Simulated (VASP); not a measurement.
# Cd8S9 (a cell with a defect) in VASP: single point with PBE+D3(BJ)

Aim: the single point of Cd8S9 (a cell with a defect) with PBE+D3(BJ).

All numbers are computed with VASP 6.6.1; they aren't measurements. Logs are shortened: lines on timing, memory, paths and dates and some standing lists are left out, and cuts for length are marked.

## Step 1: The cell of the first run

The cell holds a defect, 17 atoms: a = 8.270 Å, b = 7.162 Å, c = 6.749 Å, α = 90.00°, β = 90.00°, γ = 90.00°.

## Step 2: Single point, PBE+D3(BJ)

File INCAR:

```
SYSTEM = Cd8S9
  PREC = Accurate
  ENCUT = 470
  EDIFF = 1E-6
  ISMEAR = -1
  SIGMA = 0.05
  LREAL = Auto
  LASPH = .True.
  NELM = 120
  ALGO = Normal
  ISIF = 2
  LWAVE = .False.
  LCHARG = .False.
  GGA = PE
  IVDW = 12
  NBANDS = 121
  GGA_COMPAT = .False.
```

File KPOINTS:

```
regular mesh
0
Gamma
  2 2 2
  0 0 0
```

File POSCAR:

```
Cd8S9
1.0
   -4.1348000000     -7.1616840000      0.0000000000
    6.2022000000     -3.5808420000      0.0000000000
    0.0000000000      0.0000000000      6.7490000000
Cd S
8 9
Direct
    0.4549398971      0.3757675480      0.0336197955
    0.4673075454      0.6186229465      0.5736998074
    0.1879777770      0.8574135810      0.0321380945
    0.2659214327      0.1472432266      0.4296340199
    0.0251375297      0.2658796327     -0.1209808861
   -0.0556422539      0.6465496773      0.4044302860
    0.7359724161      0.9358128964      0.0618610164
    0.8165255625      0.1988923117      0.5521262409
    0.5547930152      0.3450159878      0.4046673581
    0.4474635483      0.7186598754      0.9305526745
    0.2174398441      0.7754780993      0.4114239147
    0.2985573263      0.1302561725      0.8512224033
    0.0282408497      0.3148834712      0.2882352941
    0.0146414107      0.5983907815      0.7538894651
    0.7162070552      0.8715412163      0.4431915839
    0.7259037648      0.2434082884      0.9188324196
    0.8134489749      0.6283816744      0.9251000148
```

Potentials or basis: VASP PAW PBE potentials, release 64 (Cd_sv_GW, S).

The run is started by

```bash
$ cat potpaw_PBE.64/Cd_sv_GW/POTCAR potpaw_PBE.64/S/POTCAR > POTCAR
$ mpirun -np 1 vasp_std > vasp.out
```

OUTCAR:

```text
SYSTEM = Cd8S9
   PREC = Accurate
   ENCUT = 470
   EDIFF = 1E-6
   ISMEAR = -1
   LREAL = Auto
   LASPH = .True.
   NELM = 120
   ISIF = 2
   GGA = PE
   IVDW = 12
 IVDW          = 12

 ion  position               nearest neighbor table
   1  0.455  0.376  0.034-  12 2.51  10 2.55  16 2.55   9 2.65
   2  0.467  0.619  0.574-   9 2.38  10 2.52  11 2.59
   3  0.188  0.857  0.032-  10 2.46  12 2.48  11 2.64
   4  0.266  0.147  0.430-  13 2.49  11 2.70
   5  0.025  0.266  0.879-  12 2.47  16 2.49  14 2.53
   6  0.944  0.647  0.404-  11 2.44  14 2.45  15 2.49  13 2.60
   7  0.736  0.936  0.062-  16 2.41  17 2.47  15 2.62
   8  0.817  0.199  0.552-  15 2.59   9 2.60  16 2.61  13 2.63
   9  0.555  0.345  0.405-   2 2.38   8 2.60   1 2.65
  10  0.447  0.719  0.931-   3 2.46   2 2.52   1 2.55
  11  0.217  0.775  0.411-   6 2.44   2 2.59   3 2.64   4 2.70
  12  0.299  0.130  0.851-   5 2.47   3 2.48   1 2.51
  13  0.028  0.315  0.288-   4 2.49   6 2.60   8 2.63
  14  0.015  0.598  0.754-  17 2.04   6 2.45   5 2.53
  15  0.716  0.872  0.443-   6 2.49   8 2.59   7 2.62
  16  0.726  0.243  0.919-   7 2.41   5 2.49   1 2.55   8 2.61
  17  0.813  0.628  0.925-  14 2.04   7 2.47

  LATTYP: Found a simple orthorhombic cell.
 ALAT       =     6.7490000000
 B/A-ratio  =     1.0611473936
 C/A-ratio  =     1.2253074941

  Lattice vectors:

 A1 = (   0.0000000000,   0.0000000000,  -6.7490000000)
 A2 = (   6.2022000000,  -3.5808420000,   0.0000000000)
 A3 = (  -4.1348000000,  -7.1616840000,   0.0000000000)

Analysis of symmetry for initial positions (statically):
=====================================================================
 Subroutine PRICEL returns:
 Original cell was already a primitive cell.

 Routine SETGRP: Setting up the symmetry group for a
 simple orthorhombic supercell.

 Subroutine GETGRP returns: Found  1 space group operations
 (whereof  1 operations were pure point group operations)
 out of a pool of  8 trial point group operations.

The static configuration has the point symmetry C_1 .

Analysis of symmetry for dynamics (positions and initial velocities):
=====================================================================
 Subroutine PRICEL returns:
 Original cell was already a primitive cell.

 Routine SETGRP: Setting up the symmetry group for a
[... 120 lines left out ...]
   LREAL  =      T    real-space projection
   EDIFFG = 0.1E-04   stopping-criterion for IOM
   NSW    =      0    number of steps for IOM
   IBRION =     -1    ionic relax: 0-MD 1-quasi-New 2-CG
   NFREE  =      0    steps in history (QN), initial steepest desc. (CG)
   ISIF   =      2    stress and relaxation
   ISYM   =      2    0-nonsym 1-usesym 2-fastsym
   POTIM  = 0.5000    time-step for ionic-motion
   TEBEG  =    0.0;   TEEND  =   0.0 temperature during run
   PSTRESS=    0.0 pullay stress
   NELECT =     214.0000    total number of electrons
   NUPDOWN=      -1.0000    fix difference up-down
   EMIN   =  10.00;   EMAX   =-10.00  energy-range for DOS
   EFERMI =   0.00;   METHOD = LEGACY
   ISMEAR =    -1;   SIGMA  =   0.05  broadening in eV -4-tet -1-fermi 0-gaus
   EFERMI_NEDOS =   21; number of points for ismear=-14 and -15
   IALGO  =     38    algorithm
   IMIX   =      4    mixing-type and parameters
     AMIX     =   0.40;   BMIX     =  1.00
     AMIX_MAG =   1.60;   BMIX_MAG =  1.00
  volume/ion in A,a.u.               =      23.51       158.67
  Fermi-wavevector in a.u.,A,eV,Ry     =   1.329331  2.512071 24.043132  1.767120
  Thomas-Fermi vector in A             =   2.458501
   LORBIT       =      0    0 simple, 1 ext, 2 COOP (PROOUT), +10 PAW based schemes
   GGA     = PE    functional components
   LHFCALC =     F    Hartree Fock is set to
   AEXX    =    0.0000 exact exchange contribution
   IVDW    =    12    specifies the selected vdW correction
   LEPSILON=     F    determine dielectric tensor
   LRPA    =     F    only Hartree local field effects (RPA)
 non-spin polarized calculation
  energy-cutoff  :      470.00
  volume of cell :      399.70
 maximum number of plane-waves:      9280
 NGX is ok and might be reduce to    60

 number of electron     214.0000015 magnetization

 Free energy of the ion-electron system (eV)
  ---------------------------------------------------
  ext. energy  EPLUGINS =         0.00000000
  ---------------------------------------------------
  free energy    TOTEN  =       -48.30308743 eV

  energy without entropy =      -48.28413966  energy(sigma->0) =      -48.29361354

 E-fermi :   4.1411     XC(G=0):  -9.5882

 val. band max:        4.0375449787   @ k =   0.5000  -0.0000   0.0000
 cond. band min:       4.1972419698   @ k =   0.0000   0.0000   0.0000
 fundamental gap:      0.1596969912
 Fermi energy:         4.1411234352

 k-point     1 :       0.0000    0.0000    0.0000
  band No.  band energies     occupation
      1     -98.5907      2.00000
      2     -98.4577      2.00000
      3     -98.3930      2.00000
      4     -98.3753      2.00000
      5     -98.2398      2.00000
      6     -98.0658      2.00000
[... 965 lines left out ...]
    118       8.1730      0.00000
    119       8.4882      0.00000
 [bands above 119 left out]

------------------------ aborting loop because EDIFF is reached ----------------------------------------

 Edisp (eV)   -5.46627

 E8    (eV) :    -2.2169

  FORCE on cell =-STRESS in cart. coord.  units (eV):
  Direction    XX          YY          ZZ          XY          YZ          ZX
  --------------------------------------------------------------------------------------
  -------------------------------------------------------------------------------------
  Total       5.31367    -1.26218    -4.59630     1.88415     1.88901     0.18479
  in kB      21.29936    -5.05933   -18.42384     7.55244     7.57190     0.74072
  external pressure =       -0.73 kB  Pullay stress =        0.00 kB

 VOLUME and BASIS-vectors are now :
 -----------------------------------------------------------------------------
  energy-cutoff  :      470.00
  volume of cell :      399.70
      direct lattice vectors                 reciprocal lattice vectors
    -4.134800000 -7.161684000  0.000000000    -0.060462417 -0.104723973  0.000000000
     6.202200000 -3.580842000  0.000000000     0.120924833 -0.069815982  0.000000000
     0.000000000  0.000000000  6.749000000     0.000000000  0.000000000  0.148170099

 POSITION                                       TOTAL-FORCE (eV/Angst)
 -----------------------------------------------------------------------------------
      0.44950     -4.60370      0.22690         0.674382     -0.464552      0.400884
      1.90460     -5.56190      3.87190         0.865169     -0.648462      0.308174
      4.54060     -4.41650      0.21690        -0.646451      0.461887      0.434055
     -0.18630     -2.43170      2.89960        -0.541056     -0.359678      0.590399
      1.54510     -1.13210      5.93250        -0.157492     -0.632957      0.925863
      0.10530     -9.07838      2.72950         0.402162      0.872210     -0.945629
[... 9 lines left out ...]
     -1.49180     -6.07030      6.20120        -0.803190      0.296362     -0.688147
      0.53390     -8.07580      6.24350         0.839777     -0.181748      0.678036
 -----------------------------------------------------------------------------------
    total drift:                                0.004362     -0.011165     -0.000464

  FREE ENERGIE OF THE ION-ELECTRON SYSTEM (eV)
  ---------------------------------------------------
  free  energy   TOTEN  =       -53.7693536689 eV

  energy  without entropy=      -53.7504059024  energy(sigma->0) =      -53.75987979
```

stdout:

```text
POSCAR found type information on POSCAR CdS
 POSCAR found :  2 types and      17 ions
 scaLAPACK will be used
 LDA part: xc-table for (Slater+PW92), standard interpolation
 POSCAR, INCAR and KPOINTS ok, starting setup
 FFT: planning ... GRIDC
 FFT: planning ... GRID_SOFT
 FFT: planning ... GRID
 WAVECAR not read
 entering main loop
```

Run time: 11 min. Hardware: 1 thread of Intel Xeon Platinum 8259CL at 2.50GHz (Skylake/Cascade Lake), shared host; peak memory 0.51 GiB.

Results:

- Free energy: -53.7694 eV
- Pressure: -0.1 GPa
- Largest force: 2.103 eV/Å
- Band gap on the k mesh: 0.16 eV
- Dispersion energy per atom: -0.322 eV

Forces in eV/Å, atoms in the order of the input:
```
Cd   0.674 -0.465  0.401
Cd   0.865 -0.648  0.308
Cd  -0.646  0.462  0.434
Cd  -0.541 -0.360  0.590
Cd  -0.157 -0.633  0.926
Cd   0.402  0.872 -0.946
Cd  -0.168  0.626  0.370
Cd  -0.055  0.832 -0.753
S   -0.231  1.135 -0.677
S   -1.190  0.025 -0.118
S    1.013 -1.597 -0.921
S    0.603  0.177 -0.660
S   -0.267  0.212  0.312
S   -0.304 -0.880  1.222
S   -0.033  0.126 -0.480
S   -0.803  0.296 -0.688
S    0.840 -0.182  0.678
```

Stress tensor (GPa, compression positive):
```
 2.13  0.76  0.07
 0.76 -0.51  0.76
 0.07  0.76 -1.84
```

Caveat: the k points lie up to 0.47 Å⁻¹ apart.
